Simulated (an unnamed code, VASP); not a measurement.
One calculation of SnO, two programs

Contents of INCAR:

```
PREC = Accurate
ENCUT = 520
EDIFF = 1E-6
ISMEAR = 0
SIGMA = 0.05
LREAL = False
LASPH = True
NELM = 60
ALGO = Normal
ISIF = 2
LWAVE = False
LCHARG = False
GGA = PS
IVDW = 12
NBANDS = 28
```

The input KPOINTS:

```
regular mesh
0
Gamma
  10 6 8
```

Contents of POSCAR:

```
SnO
1.0
    3.2500916658      0.0000000000      0.0000000000
    0.0000000000      5.4966708310      0.0000000000
    0.0000000000      0.0000000000      4.4989406756
Sn O
2 2
Direct
    0.0000000000      0.2319090000      0.5131440000
    0.5000000000      0.7680910000      0.0131440000
    0.0000000000      0.8912500000      0.7368570000
    0.5000000000      0.1087500000      0.2368570000
```

Input for the unnamed code:

```yaml
crystal:
  lattice:
    - [3.2500916658, 0.0, 0.0]
    - [0.0, 5.496670831, 0.0]
    - [0.0, 0.0, 4.4989406756]
  atoms:
    - { symbol: Sn, position: [0.0, 0.231909, 0.513144] }
    - { symbol: Sn, position: [0.5, 0.768091, 0.013144] }
    - { symbol: O, position: [0.0, 0.89125, 0.736857] }
    - { symbol: O, position: [0.5, 0.10875, 0.236857] }
basis:
  ecutwfc: 420
kpoints:
  mp_grid: { grid: [10, 6, 8] }
hamiltonian:
  xc: pbesol
  dispersion: d3bj
scf:
  occupations: { method: gaussian, width: 0.05 }
output:
  forces: true
  stress: true
  eigenvalues: true
```

Alike in both runs: task single point; functional PBEsol; dispersion D3(BJ); k mesh 10 × 6 × 8; occupations gaussian, width 0.05 eV; no spin polarisation.

|  | VASP | unnamed code |
| --- | --- | --- |
| version | VASP 6.6.1 | unnamed code |
| potentials or method | VASP PAW PBE potentials, release 64 (Sn_d, O) | scalar-relativistic, plane waves, PAW |
| plane-wave cutoff (eV) | 520 | 420 |
| valence electrons in the cell | 40 | 40 |

|  | VASP | unnamed code | unnamed code less VASP |
| --- | --- | --- | --- |
| gap on the k mesh at the Fermi level (eV) | 1.23 | 1.24 | +0.013 |
| least direct gap on the mesh (eV) | 1.60 | 1.61 | +0.012 |
| pressure (GPa) | -3.3 | -3.5 | -0.20 |
| traceless stress, the component that is largest in VASP (GPa) | -1.16 | -1.14 | +0.019 |
| rms of the force components (eV/Å) | 0.157 | 0.182 | +0.0251 |

VASP's potentials were made for PBE, not for PBEsol. Atom by atom the forces differ by 0.034 eV/Å (rms over components).

Time and hardware:

- unnamed code: 37 s of wall time on 1 thread of an Intel Xeon at 2.5 GHz (Skylake/Cascade Lake), started by `dft run input.yaml --threads 1 --pin off --max-ram 2560MiB --backend cpu --events-out ev --progress --plain --runs-dir out`.

Each run was timed once on a shared host, so it is rough. A run may also have computed things that aren't shown. The unnamed code was a development build.
